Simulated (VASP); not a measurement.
Here is a VASP 6.6.1 calculation.

Contents of INCAR:

```
SYSTEM = Li4FeSi2O8
ALGO     = Normal         ! electronic algorithm
EDIFF    = 1E-6           ! SCF threshold, eV
ENCUT    = 520            ! plane-wave cutoff, eV
GGA      = PE             ! functional
ISIF     = 2              ! what is computed and relaxed
ISMEAR   = -1             ! smearing method
LASPH    = .True.         ! aspherical terms in the spheres
LCHARG   = .False.        ! write CHGCAR
LREAL    = Auto         
LWAVE    = .False.        ! write WAVECAR
NBANDS   = 51             ! bands
NELECT   = 77.0         
NELM     = 100            ! most SCF steps
PREC     = Accurate       ! precision mode
SIGMA    = 0.1            ! smearing width, eV
```

KPOINTS

```
Automatic mesh
0
Gamma
  3 4 4
  0.5 0 0
```

File POSCAR:

```
Li4FeSi2O8
1.0
    6.1531600000      0.0039490000     -0.0011770000
    0.0033660000      5.3045170000     -0.0229850000
   -0.0009320000     -0.0213560000      4.8925010000
Li Fe Si O
4 1 2 8
Direct
    0.2329110000      0.3437470000      0.0326420000
    0.2519540000      0.6692810000      0.5126640000
    0.7719480000      0.3024120000      0.0129110000
    0.7466700000      0.6423990000      0.4830370000
    0.9879880000      0.1982880000      0.5412730000
    0.9901900000      0.8131860000      0.9907290000
    0.4940320000      0.1632540000      0.4864860000
    0.2358890000      0.6748830000      0.9144130000
    0.2627000000      0.3471660000      0.3634420000
    0.8043660000      0.7029000000      0.8852480000
    0.6936550000      0.3078610000      0.3611900000
    0.0020380000      0.1075840000      0.8820980000
    0.4914370000      0.8869870000      0.4243010000
    0.5128460000      0.1879310000      0.8232310000
    0.0116560000      0.8342870000      0.3754440000
```

Potentials or basis: VASP PAW PBE potentials, release 64 (Li_sv, Fe, Si, O).

Launch:

```bash
$ cat potpaw_PBE.64/Li_sv/POTCAR potpaw_PBE.64/Fe/POTCAR potpaw_PBE.64/Si/POTCAR potpaw_PBE.64/O/POTCAR > POTCAR
$ mpirun -np 1 vasp_std > vasp.out
```

**Question.** Estimate the largest force.

**Answer.** 15.946 eV/Å.

Forces on the atoms (eV/Å):
```
Li    0.859  -0.113  -2.557
Li    0.822   0.587   0.280
Li   -1.244   0.542  -0.888
Li   -0.713   1.133   0.340
Fe    0.507  -0.884  -3.378
Si   14.200   3.579   6.309
Si   -2.720   2.949   3.505
O    -3.004   0.732   0.187
O     0.153  -2.328   3.673
O   -11.332  -7.193  -4.566
O     3.736   1.711  -0.386
O     0.607   1.299   1.685
O    -0.131  -5.013  -1.548
O    -0.456   1.208  -0.580
O    -1.285   1.791  -2.075
```

Caveat: the cell carries a net charge on a neutralising background, which shifts energy and pressure; the cell is charged against a uniform background, so pressure and absolute levels hang on convention; an odd number of electrons without spin polarisation forces a metal; a magnetic or distorted state may lie lower; the run has no spin polarisation; semilocal functionals often make such compounds metallic where correlation or magnetic order opens a gap, which also shifts bond lengths. Spin polarisation is off, so any magnetic state and its effect on volume and gap are missing.

Run time: the PBE single point behind this (15 atoms in its input) took 4.5 min of wall time on one MPI rank of Intel Xeon 6975P-C (Granite Rapids). The host was shared with other jobs, which can slow a run.
